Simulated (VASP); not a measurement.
AlPt:

```
Al Pt
1.0
     3.09030    0.00000    0.00000
     0.00000    3.09030    0.00000
     0.00000    0.00000    3.09030
Al Pt
1 1
Direct
  0.00000 0.00000 0.00000
  0.50000 0.50000 0.50000
```

```yaml
Program: VASP 6.6.1
Task: relaxation of cell and atoms
Functional: LDA
Potentials_or_basis: VASP PAW LDA potentials, release 64 (Al, Pt)
Cutoff: 500 eV
k_mesh: 14 × 14 × 14
Occupations: gaussian, width 0.1 eV
Spin: no spin polarisation
```

At the start: pressure -9.1 GPa; volume 14.76 Å³/atom.

Question: How do energy, volume and symmetry change on relaxing?

Answer: Over 4 steps the energy falls by 20.5 meV/atom and the volume is 14.07 Å³/atom (-4.7 %); space group Pm-3m (No. 221, to 0.1 Å) before and after.

Step by step:
```tsv
step	energy change (eV)	largest force (eV/Å)	pressure (GPa)	volume (Å³)
1	0.0000	0.0000	-9.07	29.51
2	0.0733	0.0000	19.22	26.08
3	-0.0409	0.0000	-0.22	28.16
4	-0.0409	0.0000	-0.01	28.13
```

Final structure:
```xyz
2
Lattice="3.0414 0.0000 0.0000 0.0000 3.0414 0.0000 0.0000 0.0000 3.0414" Properties=species:S:1:pos:R:3 pbc="T T T"
Al    0.0000    0.0000    0.0000
Pt    1.5207    1.5207    1.5207
```

Time and hardware: the LDA cell relaxation behind this (2 atoms in its input) took 34 s of wall time on one MPI rank of Intel Xeon (Emerald Rapids). Launch command: `mpirun -np 1 vasp_std > vasp.out`. The host was shared with other jobs, which can slow a run.
